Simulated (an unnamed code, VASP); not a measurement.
**Two plane-wave programs on Be4TeSe3**

```xyz
16
Lattice="7.5107 0.0000 0.0000 0.0000 6.4573 0.0000 0.0000 0.0000 6.1518" Properties=species:S:1:pos:R:3 pbc="T T T"
Be    3.7554    5.2446    2.2604
Be    5.5400    4.2476    5.3402
Be    1.9708    4.2476    5.3402
Be    0.0000    5.4168    2.4316
Be    3.7554    1.0405    5.5075
Be    1.7846    2.2098    2.2643
Be    0.0000    1.2127    5.3363
Be    5.7262    2.2098    2.2643
Te    0.0000    5.3907    0.0024
Te    3.7554    1.0667    3.0783
Se    3.7554    5.3303    0.0008
Se    5.6421    4.2976    3.0779
Se    1.8686    4.2976    3.0779
Se    1.8868    2.1597    0.0020
Se    0.0000    1.1271    3.0767
Se    5.6240    2.1597    0.0020
```

Alike in both runs: functional PBE; k mesh 2 × 2 × 2; occupations gaussian, width 0.15 eV; no spin polarisation.

The unnamed code relaxed the structure, and its values are those at the end. VASP's run is a single point on that final structure, the one shown.

|  | VASP | unnamed code |
| --- | --- | --- |
| version | VASP 6.6.1 | unnamed code |
| potentials or method | VASP PAW PBE potentials, release 64 (Be, Te, Se) | scalar-relativistic, plane waves, PAW |
| plane-wave cutoff (eV) | 520 | 420 |
| valence electrons in the cell | 64 | 144 |

```csv
,VASP,unnamed code,unnamed code less VASP
gap on the k mesh at the Fermi level (eV),2.86,2.87,+0.012
least direct gap on the mesh (eV),2.86,2.87,+0.012
pressure (GPa),0.2,0.0,-0.15
rms of the force components (eV/Å),0.005,0.003,-0.0021
```

VASP's potentials hold 64 valence electrons a cell and the unnamed code's 144, so a difference there can come from the potentials and not from the codes.

The k mesh is coarse, so the values compare programs but aren't converged. Neither program's run includes spin-orbit coupling.

How long it took:

- unnamed code: 43 s of wall time on 1 thread of an Intel Xeon Platinum 8488C (Sapphire Rapids), started by `dft run input.yaml --threads 1 --pin off --max-ram 2560MiB --backend cpu --events-out ev --progress --plain --runs-dir out`.

Each run was timed once on a shared host, so it is rough. The unnamed code's time covers its whole relaxation, of 5 steps. The unnamed code was a development build. These times show the scale of the cost.
